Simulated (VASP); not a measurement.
Here is a VASP 6.6.1 calculation.

File POSCAR:

```
Mg12O
1.0
    6.4200000000      0.0000000000      0.0000000000
   -4.8150000000      8.3398250000      0.0000000000
    0.0000000000      0.0000000000      5.2130400000
Mg O
12 1
Direct
    0.0000000000      0.0000000000      0.0000000000
    0.1666666600      0.2222222100      0.5000000000
   -0.0000000100      0.3333333200      0.0000000000
    0.1666666500      0.5555555300      0.5000000000
   -0.0000000200      0.6666666400      0.0000000000
    0.1666666400      0.8888888500      0.5000000000
    0.5000000000      0.0000000000      0.0000000000
    0.6666666600      0.2222222100      0.5000000000
    0.4999999900      0.3333333200      0.0000000000
    0.6666666500      0.5555555300      0.5000000000
    0.4999999800      0.6666666400      0.0000000000
    0.6666666400      0.8888888500      0.5000000000
    0.3296947400      0.1061177200      0.2477094700
```

INCAR.step1

```
SYSTEM = Mg12O
ALGO = Normal ; EDIFF = 1E-4
ENCUT = 520 ; GGA = PE
ISMEAR = -1 ; LASPH = .True.
LCHARG = .False. ; LREAL = .False.
LWAVE = .True. ; NELM = 100
PREC = Accurate ; SIGMA = 0.15
```

Contents of INCAR.step2:

```
SYSTEM = Mg12O
ALGO = Normal ; EDIFF = 1E-6
EDIFFG = -0.03 ; ENCUT = 520
IBRION = 2 ; ISIF = 2
ISMEAR = -1 ; ISTART = 1
LASPH = .True. ; LCHARG = .False.
LMIXTAU = .True. ; LREAL = .False.
LWAVE = .False. ; METAGGA = R2SCAN
NELM = 100 ; NSW = 80
PREC = Accurate ; SIGMA = 0.15
```

The input KPOINTS:

```
k-points
0
Gamma
  3 2 3
  0 0 0
```

Potentials or basis: VASP PAW PBE potentials, release 64 (Mg, O).

Launch:

```bash
$ cat potpaw_PBE.64/Mg/POTCAR potpaw_PBE.64/O/POTCAR > POTCAR
$ cp INCAR.step1 INCAR
$ mpirun -np 1 vasp_std > vasp.out
$ cp INCAR.step2 INCAR
$ mpirun -np 1 vasp_std > vasp.out
```

Question: What does it give for the band gap on the k mesh?

Answer: Zero (bands 15 and 16 overlap by 0.71 eV).

Question: Estimate the energy gained by relaxing.

Answer: 12.4 meV/atom.

Forces on the atoms (eV/Å):
```
Mg   0.013  0.003  0.013
Mg   0.016 -0.008 -0.015
Mg  -0.002 -0.012 -0.022
Mg  -0.006 -0.005  0.002
Mg  -0.001  0.010 -0.012
Mg   0.002  0.019  0.004
Mg  -0.014  0.012  0.013
Mg  -0.014  0.000 -0.015
Mg   0.001 -0.012  0.004
Mg   0.003 -0.004  0.016
Mg   0.004  0.000 -0.005
Mg  -0.002  0.008  0.019
O    0.000 -0.011 -0.002
```

Caveat: the k points lie up to 0.40 Å⁻¹ apart, too coarse for converged energies and pressures of a metal; the PAW data sets were made with another functional, which shifts forces and pressure a little.

A run of the r2SCAN relaxation behind this (13 atoms in its input) took 43 min of wall time on one MPI rank of AMD EPYC (Zen 3). The host was shared with other jobs, which can slow a run.
